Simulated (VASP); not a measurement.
AlNi, 2 atoms in the cell. It takes space group R3m (No. 160, trigonal). Conventional cell: a = 4.074 Å, b = 4.074 Å, c = 4.990 Å, α = 90.00°, β = 90.00°, γ = 120.00°. Al (site symmetry 3m) has 8 Ni at 2.42 to 2.58 Å and 6 Al at 2.88 Å within 3.2 Å. Within 3.2 Å of Ni (site symmetry 3m) lie 8 Al at 2.42 to 2.58 Å and 6 Ni at 2.88 Å. 

```yaml
Program: VASP 6.6.1
Task: electric field gradients
Functional: PBE
Potentials_or_basis: VASP PAW PBE potentials, release 64 (Al, Ni)
Cutoff: 520 eV
k_mesh: 14 × 14 × 14
Occupations: gaussian, width 0.15 eV
Spin: collinear spin, ferromagnetic start
Starting_moments: "[0.0, 1.5] μB"
Dipole_correction: no
Further_INCAR_settings: ALGO = Normal; EDIFF = 1e-08; NBANDS = 18
```

Potentials or basis: VASP PAW PBE potentials, release 64 (Al, Ni).

Command:

```bash
$ cat potpaw_PBE.64/Al/POTCAR potpaw_PBE.64/Ni/POTCAR > POTCAR
$ mpirun -np 1 vasp_std > vasp.out
```

Hardware: 1 thread of Intel(R) Xeon(R) Platinum 8259CL CPU @ 2.50GHz (Skylake/Cascade Lake) (shared host).

Task: How long does it take, and how much memory?

Result: Run time: 2.2 min on 1 thread of Intel(R) Xeon(R) Platinum 8259CL CPU @ 2.50GHz (Skylake/Cascade Lake) (shared host), peak memory 0.3 GiB. Counts: scf iterations 17, k points 288.
